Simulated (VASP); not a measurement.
V, 2 atoms in the cell. The structure is hexagonal, space group P6_3/mmc (No. 194). Conventional cell: a = 2.604 Å, b = 2.604 Å, c = 4.723 Å, α = 90.00°, β = 90.00°, γ = 120.00°. Within 3.4 Å of V (site symmetry -6m2) lie 12 V at 2.60 to 2.80 Å. This isn't the form of V at room conditions, which is bcc.

- Program: VASP 6.6.1
- Task: single point
- Functional: r2SCAN
- Potentials or basis: VASP PAW PBE potentials, release 64 (V_sv)
- Cutoff: 520 eV
- k mesh: 12 × 12 × 6
- Occupations: fermi-dirac, width 0.05 eV
- Spin: collinear spin, ferromagnetic start
- Starting moments: [2.0, 2.0] μB
- Dipole correction: no
- Further INCAR settings: ALGO = Normal; EDIFF = 1e-06; NBANDS = 24

Potentials or basis: VASP PAW PBE potentials, release 64 (V_sv).

The run is started by

```sh
$ cat potpaw_PBE.64/V_sv/POTCAR > POTCAR
$ cp INCAR.step1 INCAR
$ mpirun -np 1 vasp_std > vasp.out
$ cp INCAR.step2 INCAR
$ mpirun -np 1 vasp_std > vasp.out
```

Hardware: 1 thread of Intel(R) Xeon(R) Platinum 8259CL CPU @ 2.50GHz (Skylake/Cascade Lake), with other jobs on the host.

Task: How long does it take, and how much memory?

Result: It took 5.1 min on 1 thread of Intel(R) Xeon(R) Platinum 8259CL CPU @ 2.50GHz (Skylake/Cascade Lake) (shared host), peak memory 0.2 GiB. Counts: k points 76.
